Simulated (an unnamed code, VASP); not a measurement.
## One calculation of PbS2, two programs

```
CELL_PARAMETERS angstrom
0.00000 3.11105 3.11105
3.11105 0.00000 3.11105
3.11105 3.11105 0.00000
ATOMIC_POSITIONS crystal
Pb 0.00000 0.00000 0.00000
S 0.25000 0.25000 0.25000
S 0.75000 0.75000 0.75000
```

Alike in both runs: task relaxation of cell and atoms; functional PBE; k mesh 9 × 9 × 9; occupations fermi-dirac, width 0.03 eV; no spin polarisation.

|  | VASP | unnamed code |
| --- | --- | --- |
| version | VASP 6.6.1 | unnamed code |
| potentials or method | VASP PAW PBE potentials, release 64 (Pb_d, S) | PAW with the unnamed code's default frozen-core files, scalar-relativistic |
| plane-wave cutoff (eV) | 600 | 420 |
| valence electrons in the cell | 26 | 26 |

```tsv
	VASP	unnamed code	unnamed code less VASP
relaxed volume (Å³/atom)	26.05	26.07	+0.020
relaxed cell length with the largest relative difference (Å)	4.799	4.800	+0.0012
```

Spin-orbit coupling is off throughout. Noted on VASP's run: the volume moved by over 15 %.

Cost of the runs:

|  | VASP | unnamed code |
| --- | --- | --- |
| wall time | not given | 18 s |
| run on | 1 core | 1 thread |
| processor | AMD EPYC 7R43 (Zen 3) | Arm Neoverse V1 |
| launch command | `mpirun -np 1 vasp_std > vasp.out` | `dft run input.yaml --threads 1 --pin off --max-ram 3072MiB --backend cpu --events-out ev --progress --plain --runs-dir out` |

Each run was timed once on a host shared with other jobs, which can slow it. The unnamed code's time covers its whole relaxation, of 8 steps. The unnamed code was a development build.
